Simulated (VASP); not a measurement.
A run of VASP 6.6.1 is set up as follows.

File INCAR:

```
SYSTEM = AlPH
PREC = Accurate ; ENCUT = 400
EDIFF = 1E-6 ; ISMEAR = 0
SIGMA = 0.05 ; LREAL = .FALSE.
LASPH = .TRUE. ; NELM = 200
ALGO = Normal ; ISIF = 2
LWAVE = .FALSE. ; LCHARG = .FALSE.
ISPIN = 2 ; MAGMOM = 0 0 1
LORBIT = 11 ; LDIPOL = .TRUE.
IDIPOL = 3 ; DIPOL = 0.5 0.5 0.300
GGA = PE ; IVDW = 12
NBANDS = 16 ; GGA_COMPAT = .FALSE.
NELMDL = -8
```

KPOINTS

```
regular mesh
0
G
  9 9 1
  0 0 0
```

POSCAR

```
AlPH
1.0
    3.9263056458      0.0000000000      0.0000000000
   -1.9631528229      3.4002804323      0.0000000000
    0.0000000000      0.0000000000     17.0087508995
Al P H
1 1 1
Direct
    0.3333333333      0.6666666667      0.2356875542
    0.6666666667      0.3333333333      0.2351730602
    0.4444444444      0.5555555556      0.4279415310
```

Potentials or basis: VASP PAW PBE potentials, release 64 (Al, P, H).

Launch:

```bash
$ cat potpaw_PBE.64/Al/POTCAR potpaw_PBE.64/P/POTCAR potpaw_PBE.64/H/POTCAR > POTCAR
$ mpirun -np 1 vasp_std > vasp.out
```

**Question.** Predict the largest force.

**Answer.** 0.063 eV/Å.

**Question.** What does it give for the dispersion energy per atom?

**Answer.** -0.097 eV.

**Question.** Predict the net moment.

**Answer.** 1.00 μB per cell.

**Question.** What does it give for the band gap on the k mesh?

**Answer.** 2.00 eV (least direct gap 2.46 eV).

Forces on the atoms (eV/Å):
```
Al   0.004 -0.002  0.063
P    0.009 -0.005 -0.001
H   -0.012  0.007 -0.062
```

The PBE+D3(BJ) single point behind this (3 atoms in its input) took 7.1 min (wall time) on one MPI rank of Intel Xeon 8259CL. The host was shared with other jobs, which can slow a run.
